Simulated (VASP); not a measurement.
# AlN in VASP: further runs

AlN is run at these levels: r2SCAN; tasks: single point.

Program: VASP 6.6.1. These are calculated values, not measurements. Logs are shortened: lines on timing, memory, paths and dates and some standing lists are left out, and cuts for length are marked.

## 1. The cell of the first run

The cell holds a slab with vacuum, 2 atoms: a = 3.210 Å, b = 3.210 Å, c = 28.000 Å, α = 90.00°, β = 90.00°, γ = 120.00°.

## 2. Single point, r2SCAN

POSCAR

```
AlN
1.0
    3.2100000000      0.0000000000      0.0000000000
   -1.6050000000      2.7799415461      0.0000000000
    0.0000000000      0.0000000000     28.0000000000
Al N
1 1
Direct
    0.3333333333      0.6666666667      0.5178571429
    0.6666666667      0.3333333333      0.4821428571
```

INCAR.step1

```
SYSTEM = AlN
  ALGO = Normal
  DIPOL = 0.5 0.5 0.500
  EDIFF = 1E-5
  ENCUT = 580
  GGA = PE
  GGA_COMPAT = .False.
  IDIPOL = 3
  ISMEAR = 0
  LASPH = .True.
  LCHARG = .False.
  LDIPOL = .True.
  LREAL = .False.
  LWAVE = .True.
  NBANDS = 11
  NELM = 120
  NELMDL = -8
  PREC = Accurate
  SIGMA = 0.02
```

INCAR.step2

```
SYSTEM = AlN
  ALGO = Normal
  DIPOL = 0.5 0.5 0.500
  EDIFF = 1E-6
  ENCUT = 580
  GGA_COMPAT = .False.
  IDIPOL = 3
  ISIF = 2
  ISMEAR = 0
  ISTART = 1
  LASPH = .True.
  LCHARG = .False.
  LDIPOL = .True.
  LMIXTAU = .True.
  LREAL = .False.
  LWAVE = .False.
  METAGGA = R2SCAN
  NBANDS = 11
  NELM = 120
  PREC = Accurate
  SIGMA = 0.02
```

KPOINTS

```
k-points
0
Gamma
  9 9 1
  0 0 0
```

Potentials or basis: VASP PAW PBE potentials, release 64 (Al, N).

The run is started by

```
$ cat potpaw_PBE.64/Al/POTCAR potpaw_PBE.64/N/POTCAR > POTCAR
$ cp INCAR.step1 INCAR
$ mpirun -np 1 vasp_std > vasp.out
$ cp INCAR.step2 INCAR
$ mpirun -np 1 vasp_std > vasp.out
```

OUTCAR:

```text
SYSTEM = AlN
   EDIFF = 1E-6
   ENCUT = 580
   ISIF = 2
   ISMEAR = 0
   ISTART = 1
   LASPH = .True.
   LREAL = .False.
   METAGGA = R2SCAN
   NELM = 120
   PREC = Accurate

 ion  position               nearest neighbor table
   1  0.333  0.667  0.518-   2 2.11   2 2.11   2 2.11
   2  0.667  0.333  0.482-   1 2.11   1 2.11   1 2.11

  LATTYP: Found a hexagonal cell.
 ALAT       =     3.2100000000
 C/A-ratio  =     8.7227414330

  Lattice vectors:

 A1 = (   3.2100000000,   0.0000000000,   0.0000000000)
 A2 = (  -1.6050000000,   2.7799415461,   0.0000000000)
 A3 = (   0.0000000000,   0.0000000000,  28.0000000000)

Analysis of symmetry for initial positions (statically):
=====================================================================
 Subroutine PRICEL returns:
 Original cell was already a primitive cell.

 Routine SETGRP: Setting up the symmetry group for a
 hexagonal supercell.

 Subroutine GETGRP returns: Found  6 space group operations
 (whereof  6 operations were pure point group operations)
 out of a pool of 24 trial point group operations.

The static configuration has the point symmetry C_3v.

Analysis of symmetry for dynamics (positions and initial velocities):
=====================================================================
 Subroutine PRICEL returns:
 Original cell was already a primitive cell.

 Routine SETGRP: Setting up the symmetry group for a
 hexagonal supercell.

 Subroutine GETGRP returns: Found  6 space group operations
 (whereof  6 operations were pure point group operations)
 out of a pool of 24 trial point group operations.

The dynamic configuration has the point symmetry C_3v.

 Subroutine INISYM returns: Found  6 space group operations
 (whereof  6 operations are pure point group operations),
 and found     1 'primitive' translations

----------------------------------------------------------------------------------------

                                     Primitive cell

  volume of cell :     249.8611

  direct lattice vectors                    reciprocal lattice vectors
     3.210000000  0.000000000  0.000000000     0.311526480  0.179859897  0.000000000
    -1.605000000  2.779941546  0.000000000     0.000000000  0.359719794  0.000000000
     0.000000000  0.000000000 28.000000000     0.000000000  0.000000000  0.035714286

  length of vectors
     3.210000000  3.210000000 28.000000000     0.359719794  0.359719794  0.035714286

  position of ions in fractional coordinates (direct lattice)
     0.333333333  0.666666667  0.517857143
     0.666666667  0.333333333  0.482142857

  ion indices of the primitive-cell ions
   primitive index   ion index
                 1           1
                 2           2

----------------------------------------------------------------------------------------

 KPOINTS: k-points

Automatic generation of k-mesh.
 Grid dimensions read from file:
 generate k-points for:    9    9    1

 Generating k-lattice:

  Cartesian coordinates                     Fractional coordinates (reciprocal lattice)
     0.034614053  0.019984433  0.000000000     0.111111111 -0.000000000  0.000000000
     0.000000000  0.039968866  0.000000000     0.000000000  0.111111111  0.000000000
     0.000000000  0.000000000  0.035714286     0.000000000  0.000000000  1.000000000

  Length of vectors
     0.039968866  0.039968866  0.035714286

  Shift w.r.t. Gamma in fractional coordinates (k-lattice)
     0.000000000  0.000000000  0.000000000

 Subroutine IBZKPT returns following result:
 ===========================================

 Found     12 irreducible k-points:

 Following reciprocal coordinates:
            Coordinates               Weight
  0.000000  0.000000  0.000000      1.000000
  0.111111 -0.000000  0.000000      6.000000
  0.222222 -0.000000  0.000000      6.000000
  0.333333 -0.000000  0.000000      6.000000
  0.444444 -0.000000  0.000000      6.000000
  0.111111  0.111111  0.000000      6.000000
  0.222222  0.111111  0.000000     12.000000
  0.333333  0.111111  0.000000     12.000000
  0.444444  0.111111  0.000000      6.000000
  0.222222  0.222222  0.000000      6.000000
  0.333333  0.222222  0.000000     12.000000
  0.333333  0.333333  0.000000      2.000000
   k-points           NKPTS =     12   k-points in BZ     NKDIM =     12   number of bands    NBANDS=     11
   number of dos      NEDOS =    301   number of ions     NIONS =      2
   total plane-waves  NPLWV = 175616
   dimension x,y,z NGX =    28 NGY =   28 NGZ =  224
   dimension x,y,z NGXF=    56 NGYF=   56 NGZF=  448
   ions per type =               1   1
   NGX,Y,Z   is equivalent  to a cutoff of  14.50, 14.50, 13.30 a.u.
   NGXF,Y,Z  is equivalent  to a cutoff of  29.00, 29.00, 26.60 a.u.
 SYSTEM =  AlN
   PREC   = accura    normal or accurate (medium, high low for compatibility)
   ISTART =      1    job   : 0-new  1-cont  2-samecut
   ICHARG =      0    charge: 1-file 2-atom 10-const
   ISPIN  =      1    spin polarized calculation?
   LNONCOLLINEAR =      F non collinear calculations
   LSORBIT =      F    spin-orbit coupling
   LASPH  =      T    aspherical Exc in radial PAW
   ENCUT  =  580.0 eV  42.63 Ry    6.53 a.u.   6.30  6.30 54.98*2*pi/ulx,y,z
   NELM   =    120;   NELMIN=  2; NELMDL=  0     # of ELM steps
   EDIFF  = 0.1E-05   stopping-criterion for ELM
   LREAL  =      F    real-space projection
   EDIFFG = 0.1E-04   stopping-criterion for IOM
   NSW    =      0    number of steps for IOM
   IBRION =     -1    ionic relax: 0-MD 1-quasi-New 2-CG
   NFREE  =      0    steps in history (QN), initial steepest desc. (CG)
   ISIF   =      2    stress and relaxation
   ISYM   =      2    0-nonsym 1-usesym 2-fastsym
   POTIM  = 0.5000    time-step for ionic-motion
   TEBEG  =    0.0;   TEEND  =   0.0 temperature during run
   PSTRESS=    0.0 pullay stress
   NELECT =       8.0000    total number of electrons
   NUPDOWN=      -1.0000    fix difference up-down
   EMIN   =  10.00;   EMAX   =-10.00  energy-range for DOS
   EFERMI =   0.00;   METHOD = LEGACY
   ISMEAR =     0;   SIGMA  =   0.02  broadening in eV -4-tet -1-fermi 0-gaus
   EFERMI_NEDOS =   21; number of points for ismear=-14 and -15
   IALGO  =     38    algorithm
   IMIX   =      4    mixing-type and parameters
     AMIX     =   0.40;   BMIX     =  1.00
     AMIX_MAG =   1.60;   BMIX_MAG =  1.00
  volume/ion in A,a.u.               =     124.93       843.07
  Fermi-wavevector in a.u.,A,eV,Ry     =   0.519843  0.982360  3.676789  0.270236
  Thomas-Fermi vector in A             =   1.537411
   LORBIT       =      0    0 simple, 1 ext, 2 COOP (PROOUT), +10 PAW based schemes
   METAGGA = R2SCAN    functional components
   LHFCALC =     F    Hartree Fock is set to
   AEXX    =    0.0000 exact exchange contribution
   IVDW    =     0    specifies the selected vdW correction
   LEPSILON=     F    determine dielectric tensor
   LRPA    =     F    only Hartree local field effects (RPA)
 non-spin polarized calculation
 Gauss-broadening in eV      SIGMA  =   0.02
  energy-cutoff  :      580.00
  volume of cell :      249.86
 maximum number of plane-waves:      7981
 NGX is ok and might be reduce to    28
   NGX = 13   NGY = 13   NGZ =109

 number of electron       7.9999999 magnetization

 dipolmoment           0.000000      0.000000     -0.219439 electrons x Angstroem

 Free energy of the ion-electron system (eV)
  ---------------------------------------------------
  ext. energy  EPLUGINS =         0.00000000
  ---------------------------------------------------
  free energy    TOTEN  =       -14.48930012 eV

  energy without entropy =      -14.48905080  energy(sigma->0) =      -14.48917546

 E-fermi :  -3.9952     XC(G=0):  -1.6107

 val. band max:       -4.0117356693   @ k =   0.0000   0.0000   0.0000
 cond. band min:      -3.9852615736   @ k =   0.0000   0.0000   0.0000
 fundamental gap:      0.0264740957
 Fermi energy:        -3.9951763754

 k-point     1 :       0.0000    0.0000    0.0000
  band No.  band energies     occupation
      1     -18.2005      2.00000
      2      -8.8807      2.00000
      3      -4.0117      1.75838
      4      -4.0117      1.75837
      5      -3.9853      0.48325
      6      -1.2068      0.00000
      7      -0.6425      0.00000
      8       0.2785      0.00000
      9       1.4574      0.00000
     10       2.5529      0.00000
     11       3.2955      0.00000

 k-point     2 :       0.1111   -0.0000    0.0000
  band No.  band energies     occupation
      1     -18.0877      2.00000
      2      -8.7115      2.00000
      3      -4.6275      2.00000
      4      -4.1244      2.00000
      5      -3.8151      0.00000
      6      -0.9624      0.00000
      7      -0.3943      0.00000
      8       0.5390      0.00000
      9       1.7617      0.00000
     10       2.8993      0.00000
     11       3.5199      0.00000

 k-point     3 :       0.2222   -0.0000    0.0000
  band No.  band energies     occupation
      1     -17.7822      2.00000
      2      -8.2800      2.00000
      3      -5.7268      2.00000
      4      -4.3922      2.00000
      5      -3.4994      0.00000
      6      -0.2567      0.00000
      7       0.3142      0.00000
      8       1.2549      0.00000
      9       2.4864      0.00000
     10       2.9381      0.00000
     11       3.8731      0.00000
[... 99 lines left out ...]
 k-point    11 :       0.3333    0.2222    0.0000
  band No.  band energies     occupation
      1     -16.9850      2.00000
      2      -7.9372      2.00000
      3      -6.3004      2.00000
      4      -5.4827      2.00000
      5      -2.5340      0.00000
      6      -0.3655      0.00000
      7       1.7754      0.00000
      8       3.2959      0.00000
      9       3.8566      0.00000
     10       4.7592      0.00000
     11       5.3333      0.00000

 k-point    12 :       0.3333    0.3333    0.0000
  band No.  band energies     occupation
      1     -16.9072      2.00000
      2      -7.5270      2.00000
      3      -7.0387      2.00000
      4      -5.3017      2.00000
      5      -2.1585      0.00000
      6      -0.6676      0.00000
      7       1.0928      0.00000
      8       4.9964      0.00000
      9       5.0624      0.00000
     10       5.2739      0.00000
     11       5.6796      0.00000

------------------------ aborting loop because EDIFF is reached ----------------------------------------

 vacuum level on the upper side and lower side of the slab       (xc-potential included)        -2.180         2.189

  FORCE on cell =-STRESS in cart. coord.  units (eV):
  Direction    XX          YY          ZZ          XY          YZ          ZX
  --------------------------------------------------------------------------------------
  -------------------------------------------------------------------------------------
  Total       -3.5486116     -3.5486116     -6.5978434     -0.0000000      0.0000000      0.0000000
  in kB      -22.7546586    -22.7546586    -42.3071585     -0.0000000      0.0000000      0.0000000
  external PRESSURE =     -29.2721586 kB  Pullay stress =       0.0000000 kB

 VOLUME and BASIS-vectors are now :
 -----------------------------------------------------------------------------
  energy-cutoff  :      580.00
  volume of cell :      249.86
      direct lattice vectors                 reciprocal lattice vectors
     3.210000000  0.000000000  0.000000000     0.311526480  0.179859897  0.000000000
    -1.605000000  2.779941546  0.000000000     0.000000000  0.359719794  0.000000000
     0.000000000  0.000000000 28.000000000     0.000000000  0.000000000  0.035714286

 POSITION                                       TOTAL-FORCE (eV/Angst)
 -----------------------------------------------------------------------------------
     -0.00000      1.85329     14.50000        -0.000000     -0.000000     -6.606513
      1.60500      0.92665     13.50000         0.000000      0.000000      6.606513
 -----------------------------------------------------------------------------------
    total drift:                               -0.000000      0.000000     -0.000010

  FREE ENERGIE OF THE ION-ELECTRON SYSTEM (eV)
  ---------------------------------------------------
  free  energy   TOTEN  =       -14.4893001242 eV

  energy  without entropy=      -14.4890508017  energy(sigma->0) =      -14.48917546

 vacuum level on the upper side and lower side of the slab        -1.195         3.254
```

Run time: 6.1 min. Hardware: 1 thread of Intel Xeon (Emerald Rapids), shared host; peak memory 0.45 GiB.

Results:

- Free energy: -14.4893 eV
- Largest force: 6.607 eV/Å
- Band gap on the k mesh: 0.03 eV

Forces in eV/Å, atoms in the order of the input:
```
Al   0.000  0.000 -6.607
N    0.000  0.000  6.607
```

Caveat: semilocal functionals underestimate gaps, and a narrow one can read as zero; the PAW data sets were made with another functional, which shifts forces and pressure a little.

## 3. Single point, r2SCAN

This run uses another cell than the first one.

POSCAR

```
AlN
1.0
    3.0100000000      0.0000000000      0.0000000000
   -1.5050000000      2.6067364654      0.0000000000
    0.0000000000      0.0000000000     28.0000000000
Al N
1 1
Direct
    0.3333333333      0.6666666667      0.5153035714
    0.6666666667      0.3333333333      0.4846964286
```

INCAR.step1

```
SYSTEM = AlN
ALGO = Normal
DIPOL = 0.5 0.5 0.500
EDIFF = 1E-5
ENCUT = 580
GGA = PE
GGA_COMPAT = .FALSE.
IDIPOL = 3
ISMEAR = 0
LASPH = .TRUE.
LCHARG = .FALSE.
LDIPOL = .TRUE.
LREAL = .FALSE.
LWAVE = .TRUE.
NBANDS = 11
NELM = 120
NELMDL = -8
PREC = Accurate
SIGMA = 0.02
```

INCAR.step2

```
SYSTEM = AlN
ALGO = Normal
DIPOL = 0.5 0.5 0.500
EDIFF = 1E-6
ENCUT = 580
GGA_COMPAT = .FALSE.
IDIPOL = 3
ISIF = 2
ISMEAR = 0
ISTART = 1
LASPH = .TRUE.
LCHARG = .FALSE.
LDIPOL = .TRUE.
LMIXTAU = .TRUE.
LREAL = .FALSE.
LWAVE = .FALSE.
METAGGA = R2SCAN
NBANDS = 11
NELM = 120
PREC = Accurate
SIGMA = 0.02
```

KPOINTS

```
k-points
0
G
  9 9 1
  0 0 0
```

Potentials or basis: VASP PAW PBE potentials, release 64 (Al, N).

The run is started by

```
$ cat potpaw_PBE.64/Al/POTCAR potpaw_PBE.64/N/POTCAR > POTCAR
$ cp INCAR.step1 INCAR
$ mpirun -np 1 vasp_std > vasp.out
$ cp INCAR.step2 INCAR
$ mpirun -np 1 vasp_std > vasp.out
```

It took 3.3 min on 1 thread of Intel Xeon 8481C, shared host; peak memory 0.4 GiB.

It converged, with:

```
Free energy            : -15.6331 eV
Largest force          : 5.773 eV/Å
Band gap on the k mesh : 0.06 eV
```

Forces on the atoms (eV/Å):
```
Al   0.000  0.000 -5.773
N    0.000  0.000  5.773
```

Levels at points of the mesh, in eV from the valence-band top:
```csv
k point,band 2,band 3,band 4,band 5,band 6,band 7
"(0.00, 0.00, 0.00)",-4.94,0.00,0.00,0.06,2.85,3.39
```

Caveat: semilocal functionals underestimate gaps, and a narrow one can read as zero; the PAW data sets were made with another functional, which shifts forces and pressure a little.

[end of part 1 of 2]
